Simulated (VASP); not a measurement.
# ZnO (P6_3mc) in VASP: further runs

The runs below take ZnO through single point, with r2SCAN.

Program: VASP 6.6.1. These are calculated values, not measurements. Logs are shortened: lines on timing, memory, paths and dates and some standing lists are left out, and cuts for length are marked.

**1. The cell of the first run**

It takes space group P6_3mc (No. 186, hexagonal). Conventional cell: a = 3.283 Å, b = 3.283 Å, c = 4.900 Å, α = 90.00°, β = 90.00°, γ = 120.00°. Zn (site symmetry 3m) has 4 O at 1.94 to 1.96 Å within 2.6 Å. O (site symmetry 3m) has 4 Zn at 1.94 to 1.96 Å within 2.6 Å.

**2. Single point, r2SCAN (uniaxial strain along c: -6.0 %)**

Contents of POSCAR:

```
ZnO
1.0
    3.2833922535      0.0000000000      0.0000000000
   -1.6416961268      2.8435011021      0.0000000000
    0.0000000000      0.0000000000      4.8995728459
Zn O
2 2
Direct
    0.6666666681      0.3333333319      0.4925697785
    0.3333333319      0.6666666681     -0.0074302215
    0.6666666654      0.3333333346      0.8877402215
    0.3333333346      0.6666666654      0.3877402215
```

Contents of INCAR.step1:

```
PREC = Accurate ; ENCUT = 520
ISMEAR = 0 ; SIGMA = 0.02
LREAL = F ; LASPH = T
NELM = 60 ; NBANDS = 26
GGA = PE ; ALGO = Normal
EDIFF = 1E-4 ; LWAVE = T
LCHARG = F
```

Contents of INCAR.step2:

```
PREC = Accurate ; ENCUT = 520
EDIFF = 1E-7 ; ISMEAR = 0
SIGMA = 0.02 ; LREAL = F
LASPH = T ; NELM = 60
ALGO = Normal ; ISIF = 2
LWAVE = F ; LCHARG = T
METAGGA = R2SCAN ; LMIXTAU = T
LELF = T ; LVHAR = T
NBANDS = 26 ; ISTART = 1
```

Contents of KPOINTS:

```
regular mesh
0
Gamma
  12 12 6
```

Potentials or basis: VASP PAW PBE potentials, release 64 (Zn, O).

Launch:

```
$ cat potpaw_PBE.64/Zn/POTCAR potpaw_PBE.64/O/POTCAR > POTCAR
$ cp INCAR.step1 INCAR
$ mpirun -np 1 vasp_std > vasp.out
$ cp INCAR.step2 INCAR
$ mpirun -np 1 vasp_std > vasp.out
```

OUTCAR:

```text
PREC = Accurate
   ENCUT = 520
   EDIFF = 1E-7
   ISMEAR = 0
   LREAL = F
   LASPH = T
   NELM = 60
   ISIF = 2
   METAGGA = R2SCAN
   ISTART = 1

 ion  position               nearest neighbor table
   1  0.667  0.333  0.493-   3 1.94   4 1.96   4 1.96   4 1.96
   2  0.333  0.667  0.993-   4 1.94   3 1.96   3 1.96   3 1.96
   3  0.667  0.333  0.888-   1 1.94   2 1.96   2 1.96   2 1.96
   4  0.333  0.667  0.388-   2 1.94   1 1.96   1 1.96   1 1.96

  LATTYP: Found a hexagonal cell.
 ALAT       =     3.2833922535
 C/A-ratio  =     1.4922289107

  Lattice vectors:

 A1 = (   3.2833922535,   0.0000000000,   0.0000000000)
 A2 = (  -1.6416961268,   2.8435011021,   0.0000000000)
 A3 = (   0.0000000000,   0.0000000000,   4.8995728459)

Analysis of symmetry for initial positions (statically):
=====================================================================
 Subroutine PRICEL returns:
 Original cell was already a primitive cell.

 Routine SETGRP: Setting up the symmetry group for a
 hexagonal supercell.

 Subroutine GETGRP returns: Found 12 space group operations
 (whereof  6 operations were pure point group operations)
 out of a pool of 24 trial point group operations.

The static configuration has the point symmetry C_3v.
 The point group associated with its full space group is C_6v.

Analysis of symmetry for dynamics (positions and initial velocities):
=====================================================================
 Subroutine PRICEL returns:
 Original cell was already a primitive cell.

 Routine SETGRP: Setting up the symmetry group for a
 hexagonal supercell.

 Subroutine GETGRP returns: Found 12 space group operations
 (whereof  6 operations were pure point group operations)
 out of a pool of 24 trial point group operations.

The dynamic configuration has the point symmetry C_3v.
 The point group associated with its full space group is C_6v.

 Subroutine INISYM returns: Found 12 space group operations
 (whereof  6 operations are pure point group operations),
 and found     1 'primitive' translations

----------------------------------------------------------------------------------------

                                     Primitive cell

  volume of cell :      45.7440

  direct lattice vectors                    reciprocal lattice vectors
     3.283392254  0.000000000  0.000000000     0.304563062  0.175839566  0.000000000
[... 89 lines left out ...]
   NELM   =     60;   NELMIN=  2; NELMDL=  0     # of ELM steps
   EDIFF  = 0.1E-06   stopping-criterion for ELM
   LREAL  =      F    real-space projection
   EDIFFG = 0.1E-05   stopping-criterion for IOM
   NSW    =      0    number of steps for IOM
   IBRION =     -1    ionic relax: 0-MD 1-quasi-New 2-CG
   NFREE  =      0    steps in history (QN), initial steepest desc. (CG)
   ISIF   =      2    stress and relaxation
   ISYM   =      2    0-nonsym 1-usesym 2-fastsym
   POTIM  = 0.5000    time-step for ionic-motion
   TEBEG  =    0.0;   TEEND  =   0.0 temperature during run
   PSTRESS=    0.0 pullay stress
   NELECT =      36.0000    total number of electrons
   NUPDOWN=      -1.0000    fix difference up-down
   EMIN   =  10.00;   EMAX   =-10.00  energy-range for DOS
   EFERMI =   0.00;   METHOD = LEGACY
   ISMEAR =     0;   SIGMA  =   0.02  broadening in eV -4-tet -1-fermi 0-gaus
   EFERMI_NEDOS =   21; number of points for ismear=-14 and -15
   IALGO  =     38    algorithm
   IMIX   =      4    mixing-type and parameters
     AMIX     =   0.40;   BMIX     =  1.00
     AMIX_MAG =   1.60;   BMIX_MAG =  1.00
  volume/ion in A,a.u.               =      11.44        77.17
  Fermi-wavevector in a.u.,A,eV,Ry     =   1.511463  2.856251 31.082789  2.284521
  Thomas-Fermi vector in A             =   2.621517
   LORBIT       =      0    0 simple, 1 ext, 2 COOP (PROOUT), +10 PAW based schemes
   METAGGA = R2SCAN    functional components
   LHFCALC =     F    Hartree Fock is set to
   AEXX    =    0.0000 exact exchange contribution
   IVDW    =     0    specifies the selected vdW correction
   LEPSILON=     F    determine dielectric tensor
   LRPA    =     F    only Hartree local field effects (RPA)
 non-spin polarized calculation
 Gauss-broadening in eV      SIGMA  =   0.02
  energy-cutoff  :      520.00
  volume of cell :       45.74
 maximum number of plane-waves:      1248
   NGX = 13   NGY = 13   NGZ = 19

 number of electron      36.0000011 magnetization

 Free energy of the ion-electron system (eV)
  ---------------------------------------------------
  ext. energy  EPLUGINS =         0.00000000
  ---------------------------------------------------
  free energy    TOTEN  =       -36.22506113 eV

  energy without entropy =      -36.22506113  energy(sigma->0) =      -36.22506113

 E-fermi :   1.2752     XC(G=0): -11.8943

 val. band max:        1.1594560639   @ k =   0.0000   0.0000   0.0000
 cond. band min:       2.5147173411   @ k =   0.0000   0.0000   0.0000
 fundamental gap:      1.3552612772
 Fermi energy:         1.2751920466

 k-point     1 :       0.0000    0.0000    0.0000
  band No.  band energies     occupation
      1     -18.1789      2.00000
      2     -17.3124      2.00000
      3      -4.8073      2.00000
      4      -4.8072      2.00000
      5      -4.6297      2.00000
      6      -4.6296      2.00000
[... 685 lines left out ...]
     25      15.5457      0.00000
     26      16.0807      0.00000

 [... further k-points ...]

------------------------ aborting loop because EDIFF is reached ----------------------------------------

  FORCE on cell =-STRESS in cart. coord.  units (eV):
  Direction    XX          YY          ZZ          XY          YZ          ZX
  --------------------------------------------------------------------------------------
  -------------------------------------------------------------------------------------
  Total        0.6856281      0.6856281      3.7180478     -0.0000000     -0.0000000     -0.0000000
  in kB       24.0140164     24.0140164    130.2240404     -0.0000000     -0.0000000     -0.0000000
  external PRESSURE =      59.4173577 kB  Pullay stress =       0.0000000 kB

 VOLUME and BASIS-vectors are now :
 -----------------------------------------------------------------------------
  energy-cutoff  :      520.00
  volume of cell :       45.74
      direct lattice vectors                 reciprocal lattice vectors
     3.283392254  0.000000000  0.000000000     0.304563062  0.175839566  0.000000000
    -1.641696127  2.843501102  0.000000000     0.000000000  0.351679132  0.000000000
     0.000000000  0.000000000  4.899572846     0.000000000  0.000000000  0.204099425

 POSITION                                       TOTAL-FORCE (eV/Angst)
 -----------------------------------------------------------------------------------
      1.64170      0.94783      2.41338         0.000000     -0.000000     -0.303534
     -0.00000      1.89567      4.86317        -0.000000      0.000000     -0.303534
      1.64170      0.94783      4.34955         0.000000      0.000000      0.303534
      0.00000      1.89567      1.89976        -0.000000     -0.000000      0.303534
 -----------------------------------------------------------------------------------
    total drift:                               -0.000006      0.000006     -0.016372

  FREE ENERGIE OF THE ION-ELECTRON SYSTEM (eV)
  ---------------------------------------------------
  free  energy   TOTEN  =       -36.2250611322 eV

  energy  without entropy=      -36.2250611322  energy(sigma->0) =      -36.22506113
```

OSZICAR.step1:

```text
N       E                     dE             d eps       ncg     rms          rms(c)
DAV:   1     0.300840276365E+03    0.30084E+03   -0.18270E+04  4024   0.206E+03
DAV:   2     0.113939886901E+02   -0.28945E+03   -0.27094E+03  4092   0.417E+02
DAV:   3    -0.202816295597E+02   -0.31676E+02   -0.31229E+02  4350   0.140E+02
DAV:   4    -0.209129291954E+02   -0.63130E+00   -0.62979E+00  4362   0.201E+01
DAV:   5    -0.209159207999E+02   -0.29916E-02   -0.29915E-02  4186   0.145E+00    0.155E+01
DAV:   6    -0.174796010661E+02    0.34363E+01   -0.64170E+00  6192   0.607E+01    0.961E+00
DAV:   7    -0.176978566228E+02   -0.21826E+00   -0.29861E+00  4008   0.169E+01    0.571E+00
DAV:   8    -0.177082854835E+02   -0.10429E-01   -0.47405E-01  5830   0.764E+00    0.163E+00
DAV:   9    -0.176576236916E+02    0.50662E-01   -0.10346E-01  5806   0.650E+00    0.289E-01
DAV:  10    -0.176603723293E+02   -0.27486E-02   -0.37040E-02  3992   0.132E+00    0.137E-01
DAV:  11    -0.176604220900E+02   -0.49761E-04   -0.50381E-04  4188   0.189E-01
   1 F= -.17660422E+02 E0= -.17660422E+02  d E =-.223461E-41
```

Wall time 3.1 min (1 thread of AMD EPYC 9R45 (Zen 5), shared host); peak memory 0.18 GiB.

Results:

* Free energy: -36.2251 eV
* Pressure: 5.9 GPa
* Largest force: 0.304 eV/Å
* Band gap on the k mesh: 1.36 eV

Forces in eV/Å, atoms in the order of the input:
```
Zn   0.000  0.000 -0.304
Zn   0.000  0.000 -0.304
O    0.000  0.000  0.304
O    0.000  0.000  0.304
```

Caveat: the cell differs from its parent crystal (uniaxial strain along c: -6.0 %); the stress differs along the axes, from 2 to 13 GPa; the PAW data sets were made with another functional, which shifts forces and pressure a little.

**3. Single point, r2SCAN (uniaxial strain along c: -4.0 %)**

Contents of POSCAR:

```
ZnO
1.0
    3.2672179074      0.0000000000      0.0000000000
   -1.6336089537      2.8294937075      0.0000000000
    0.0000000000      0.0000000000      5.0038190767
Zn O
2 2
Direct
    0.6666666677      0.3333333323      0.4967040727
    0.3333333323      0.6666666677     -0.0032959273
    0.6666666663      0.3333333337      0.8836059273
    0.3333333337      0.6666666663      0.3836059273
```

Contents of INCAR.step1:

```
PREC = Accurate
ENCUT = 520
ISMEAR = 0
SIGMA = 0.02
LREAL = F
LASPH = T
NELM = 60
NBANDS = 26
GGA = PE
ALGO = Normal
EDIFF = 1E-4
LWAVE = T
LCHARG = F
```

Contents of INCAR.step2:

```
PREC = Accurate
ENCUT = 520
EDIFF = 1E-6
ISMEAR = 0
SIGMA = 0.02
LREAL = F
LASPH = T
NELM = 60
ALGO = Normal
ISIF = 2
LWAVE = F
LCHARG = F
METAGGA = R2SCAN
LMIXTAU = T
NBANDS = 26
ISTART = 1
```

Contents of KPOINTS:

```
Automatic mesh
0
Gamma
  12 12 6
```

Potentials or basis: VASP PAW PBE potentials, release 64 (Zn, O).

Launch:

```
$ cat potpaw_PBE.64/Zn/POTCAR potpaw_PBE.64/O/POTCAR > POTCAR
$ cp INCAR.step1 INCAR
$ mpirun -np 1 vasp_std > vasp.out
$ cp INCAR.step2 INCAR
$ mpirun -np 1 vasp_std > vasp.out
```

Wall time 3.2 min (1 thread of AMD EPYC 9R45 (Zen 5), shared host); peak memory 0.19 GiB.

Results (log left out):

```
Free energy            : -36.2660 eV
Pressure               : 4.4 GPa
Largest force          : 0.306 eV/Å
Band gap on the k mesh : 1.32 eV
```

Forces in eV/Å, atoms in the order of the input:
```
Zn   0.000  0.000 -0.306
Zn   0.000  0.000 -0.306
O    0.000  0.000  0.306
O    0.000  0.000  0.306
```

Stress tensor (GPa, compression positive):
```
 1.39  0.00  0.00
 0.00  1.39  0.00
 0.00  0.00 10.40
```

Levels at points of the mesh, in eV from the valence-band top:
| k point | band 16 | band 17 | band 18 | band 19 | band 20 | band 21 |
| --- | --- | --- | --- | --- | --- | --- |
| (0.00, 0.00, 0.00) | -0.06 | 0.00 | 0.00 | 1.32 | 5.80 | 9.40 |
| (0.50, 0.00, 0.00) | -2.52 | -1.24 | -0.90 | 6.50 | 7.32 | 8.52 |
| (0.00, 0.00, 0.50) | -0.44 | -0.44 | -0.44 | 4.09 | 4.09 | 11.31 |
| (0.50, 0.00, 0.50) | -1.64 | -1.23 | -1.23 | 6.39 | 6.39 | 9.28 |

Caveat: the cell differs from its parent crystal (uniaxial strain along c: -4.0 %); the stress differs along the axes, from 1 to 10 GPa; the PAW data sets were made with another functional, which shifts forces and pressure a little.

**4. Single point, r2SCAN (uniaxial strain along c: -6.0 %, then relaxed in part)**

Contents of POSCAR:

```
ZnO
1.0
    3.3029058349      0.0000000000      0.0000000000
   -1.6514529175      2.8604003593      0.0000000000
    0.0000000000      0.0000000000      4.8995728459
Zn O
2 2
Direct
    0.6666666665      0.3333333335      0.4879168575
    0.3333333335      0.6666666665     -0.0120831425
    0.6666666667      0.3333333333      0.8923931425
    0.3333333333      0.6666666667      0.3923931425
```

Contents of INCAR.step1:

```
PREC = Accurate ; ENCUT = 520
ISMEAR = 0 ; SIGMA = 0.02
LREAL = F ; LASPH = T
NELM = 100 ; NBANDS = 26
GGA = PE ; ALGO = Normal
EDIFF = 1E-4 ; LWAVE = T
LCHARG = F
```

Contents of INCAR.step2:

```
PREC = Accurate ; ENCUT = 520
EDIFF = 1E-6 ; ISMEAR = 0
SIGMA = 0.02 ; LREAL = F
LASPH = T ; NELM = 100
ALGO = Normal ; ISIF = 2
LWAVE = F ; LCHARG = T
METAGGA = R2SCAN ; LMIXTAU = T
LELF = T ; LVHAR = T
NBANDS = 26 ; ISTART = 1
```

KPOINTS is that of step 3.

Launch:

```
$ cat potpaw_PBE.64/Zn/POTCAR potpaw_PBE.64/O/POTCAR > POTCAR
$ cp INCAR.step1 INCAR
$ mpirun -np 1 vasp_std > vasp.out
$ cp INCAR.step2 INCAR
$ mpirun -np 1 vasp_std > vasp.out
```

It took 3.8 min on 1 thread of AMD EPYC 9R45 (Zen 5), shared host; peak memory 0.19 GiB.

It converged, with:

```
Free energy            : -36.2446 eV
Pressure               : 3.3 GPa
Largest force          : 0.012 eV/Å
Band gap on the k mesh : 1.34 eV
```

Forces in eV/Å, atoms in the order of the input:
```
Zn   0.000  0.000  0.012
Zn   0.000  0.000  0.012
O    0.000  0.000 -0.012
O    0.000  0.000 -0.012
```

Stress tensor (GPa, compression positive):
```
1.12 0.00 0.00
0.00 1.12 0.00
0.00 0.00 7.55
```

Levels at points of the mesh, in eV from the valence-band top:
```
           k point  band 14  band 15  band 16  band 17  band 18  band 19  band 20  band 21  band 22  band 23
(0.00, 0.00, 0.00)    -0.83    -0.83    -0.19     0.00     0.00     1.34     5.66     9.64    13.09    13.09
(0.50, 0.00, 0.00)    -3.61    -2.77    -2.53    -1.19    -1.04     6.49     7.25     8.83     9.01    12.05
(0.00, 0.00, 0.50)    -2.10    -0.40    -0.40    -0.40    -0.40     4.16     4.16    11.46    11.46    13.36
(0.50, 0.00, 0.50)    -3.74    -1.72    -1.72    -1.05    -1.05     6.44     6.44     9.29     9.29    12.06
```

Caveat: the cell differs from its parent crystal (uniaxial strain along c: -6.0 %, then relaxed in part); the stress differs along the axes, from 1 to 8 GPa; the PAW data sets were made with another functional, which shifts forces and pressure a little.

**5. Summary**

| cell | gap on the mesh (eV) | pressure (GPa) | largest force (eV/Å) |
| --- | --- | --- | --- |
| a = 3.283, b = 3.283, c = 4.900 Å, angles 90.0, 90.0, 120.0°, 4 atoms, atomic positions A | 1.36 | 5.9 | 0.30 |
| a = 3.267, b = 3.267, c = 5.004 Å, angles 90.0, 90.0, 120.0°, 4 atoms, atomic positions B | 1.32 | 4.4 | 0.31 |
| a = 3.303, b = 3.303, c = 4.900 Å, angles 90.0, 90.0, 120.0°, 4 atoms, atomic positions C | 1.34 | 3.3 | 0.01 |

Alike in all rows: task single point; level r2SCAN; potentials or basis VASP PAW PBE potentials, release 64 (Zn, O); no spin polarisation; k mesh 12 × 12 × 6; cutoff (eV) 520; smearing gaussian 0.02 eV.

Caveats: the PAW data sets were made with another functional, which shifts forces and pressure a little; the stress differs along the axes, from 2 to 13 GPa (at least some runs); the stress differs along the axes, from 1 to 10 GPa (at least some runs); the stress differs along the axes, from 1 to 8 GPa (at least some runs).

Absolute energies hang on the potentials; compare differences alone.
